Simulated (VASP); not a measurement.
Input of a VASP 6.6.1 run:

INCAR

```
SYSTEM = O
PREC     = Accurate       ! precision mode
ENCUT    = 520            ! plane-wave cutoff, eV
EDIFF    = 1E-8           ! SCF threshold, eV
ISMEAR   = -1             ! smearing method
SIGMA    = 0.03           ! smearing width, eV
LREAL    = .FALSE.        ! projectors in reciprocal space
LASPH    = .TRUE.         ! aspherical terms in the spheres
NELM     = 120            ! most SCF steps
ALGO     = Normal         ! electronic algorithm
ISIF     = 2              ! what is computed and relaxed
LWAVE    = .FALSE.        ! write WAVECAR
LCHARG   = .FALSE.        ! write CHGCAR
GGA      = PE             ! functional
LEFG     = .TRUE.       
NBANDS   = 9              ! bands
GGA_COMPAT= .FALSE.
```

Contents of KPOINTS:

```
regular mesh
0
G
  16 16 16
  0 0 0
```

The input POSCAR:

```
O
1.0
    0.0000000000      1.5648114445      1.5648114445
    1.5648114445      0.0000000000      1.5648114445
    1.5648114445      1.5648114445      0.0000000000
O
1
Direct
    0.0000000000      0.0000000000      0.0000000000
```

Potentials or basis: VASP PAW PBE potentials, release 64 (O).

Launch:

```console
$ cat potpaw_PBE.64/O/POTCAR > POTCAR
$ mpirun -np 1 vasp_std > vasp.out
```

(1) Predict the band gap on the k mesh.

(2) What does it give for the pressure?

## Answers

(1) zero (band 3 reaches 4.39 eV, above the bottom of band 4 at 0.82 eV).

(2) 5.8 GPa.

Caveat: without QUAD_EFG the Cq values of the log hold for a quadrupole moment of 1 mb, not for the nuclei.

Timing: the VASP run behind this took 4.6 s of wall time on one MPI rank of Intel Xeon 8259CL. The host was shared with other jobs, which can slow a run.
